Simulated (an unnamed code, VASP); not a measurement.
**Two plane-wave programs on Ca3H2**

```
CELL_PARAMETERS angstrom
4.46269 0.00000 0.00000
-2.23135 3.86480 0.00000
0.00000 0.00000 5.38829
ATOMIC_POSITIONS crystal
Ca 0.00000 0.00000 0.00000
Ca 0.33333 0.66667 0.62500
Ca 0.66667 0.33333 0.37500
H 0.33333 0.66667 0.13800
H 0.66667 0.33333 0.86200
```

Alike in both runs: task relaxation of cell and atoms; functional PBE; k mesh 6 × 6 × 4; occupations gaussian, width 0.1 eV; no spin polarisation.

```csv
,VASP,unnamed code
version,VASP 6.6.1,unnamed code
potentials or method,"VASP PAW PBE potentials, release 64 (Ca_sv, H)","scalar-relativistic, plane waves, PAW"
plane-wave cutoff (eV),600,420
valence electrons in the cell,32,32
```

|  | VASP | unnamed code | unnamed code less VASP |
| --- | --- | --- | --- |
| gap on the k mesh at the Fermi level, each at its own relaxed structure (eV) | none | none | - |
| relaxed volume (Å³/atom) | 24.03 | 24.73 | +0.702 |
| relaxed length of the cell vector where the two differ most in proportion (Å) | 5.592 | 5.688 | +0.0969 |

A gap of «none» marks a metal or a gap that the smearing closes.

Noted on VASP's run: the volume moved by over 15 %.

Run times:

- unnamed code: 51 s of wall time on 1 thread of an Arm Neoverse V1, started by `dft run input.yaml --threads 1 --pin off --max-ram 2560MiB --backend cpu --events-out ev --progress --plain --runs-dir out`.

Each run was timed once on a host shared with other jobs, which can slow it. The unnamed code's time covers its whole relaxation, of 16 steps. The unnamed code was a development build.
